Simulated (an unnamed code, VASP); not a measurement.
# PbO: VASP beside the unnamed code

```
Pb O
1.0
     4.22600    0.00000    0.00000
     0.00000    4.22600    0.00000
     0.00000    0.00000   30.74933
Pb O
2 2
Direct
  0.50000 0.00000 0.46348
  0.00000 0.50000 0.53652
  0.00000 0.00000 0.50000
  0.50000 0.50000 0.50000
```

Alike in both runs: task single point; functional PBE; dispersion D3(BJ); k mesh 6 × 6 × 1; occupations gaussian, width 0.02 eV; no spin polarisation.

```csv
,VASP,unnamed code
version,VASP 6.6.1,unnamed code
potentials or method,"VASP PAW PBE potentials, release 64 (Pb_d, O)","scalar-relativistic, plane waves, PAW"
plane-wave cutoff (eV),520,420
valence electrons in the cell,40,40
```

|  | VASP | unnamed code | unnamed code less VASP |
| --- | --- | --- | --- |
| gap on the k mesh at the Fermi level (eV) | 2.06 | 2.08 | +0.018 |
| least direct gap on the mesh (eV) | 2.07 | 2.08 | +0.017 |
| rms of the force components (eV/Å) | 0.014 | 0.026 | +0.0121 |

Spin-orbit coupling is off throughout.

How long it took:

- unnamed code: 6.7 s of wall time on 1 thread of an Intel Xeon Platinum 8375C (Ice Lake), started by `dft run input.yaml --threads 1 --pin off --max-ram 3072MiB --backend cpu --events-out ev --progress --plain --runs-dir out`.

Each run was timed once on a shared host, so it is rough. A time includes anything else that the run computed. The unnamed code was a development build.
